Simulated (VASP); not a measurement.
**NbAs2: single point with LDA**

The system is NbAs2.

```
CELL_PARAMETERS angstrom
4.68400 -1.69800 0.00000
4.68400 1.69800 0.00000
-3.83093 0.00000 6.79326
ATOMIC_POSITIONS crystal
Nb 0.15740 0.15740 0.19650
Nb 0.84260 0.84260 0.80350
As 0.40590 0.40590 0.10840
As 0.59410 0.59410 0.89160
As 0.86000 0.86000 0.47200
As 0.14000 0.14000 0.52800
```

```
Program                : VASP 6.6.1
Task                   : single point
Functional             : LDA
Potentials or basis    : VASP PAW LDA potentials, release 64 (Nb_sv, As)
Cutoff                 : 500 eV
k mesh                 : 6 × 6 × 4
Occupations            : gaussian, width 0.1 eV
Spin                   : no spin polarisation
Dipole correction      : no
Further INCAR settings : ALGO = Normal; EDIFF = 1e-06; NBANDS = 32
```

The pressure is -4.8 GPa, the largest force is 0.265 eV/Å and the band gap on the k mesh is zero (bands 23 and 24 overlap by 0.08 eV).

Forces in eV/Å, atoms in the order of the input:
```
Nb  -0.021  0.000 -0.069
Nb   0.021  0.000  0.069
As   0.095  0.000 -0.130
As  -0.095  0.000  0.130
As  -0.249  0.000 -0.089
As   0.249  0.000  0.089
```

Stress tensor (GPa, compression positive):
```
-4.37  0.00 -0.09
 0.00 -5.04  0.00
-0.09  0.00 -4.90
```

Levels at points of the mesh, in eV from the Fermi level:
```csv
k point,band 21,band 22,band 23,band 24,band 25,band 26
"(0.00, 0.00, 0.00)",-1.05,-0.81,-0.12,0.82,1.23,1.97
"(0.50, 0.00, 0.00)",-1.80,-1.38,-0.97,1.51,2.03,2.28
"(0.50, 0.50, 0.00)",-0.76,-0.17,-0.07,0.56,0.78,1.91
"(0.00, 0.00, 0.50)",-1.25,-0.54,-0.16,0.11,2.11,2.18
"(0.50, 0.00, 0.50)",-1.70,-1.31,-0.66,0.54,1.31,1.99
"(0.50, 0.50, 0.50)",-0.72,-0.65,0.13,0.57,1.23,1.36
```

Run time: 5.6 min on 1 thread of Oxide Virtual Turin-like Processor, on a shared host, peak memory 0.26 GiB.

Caveat: the cell stands under tension.
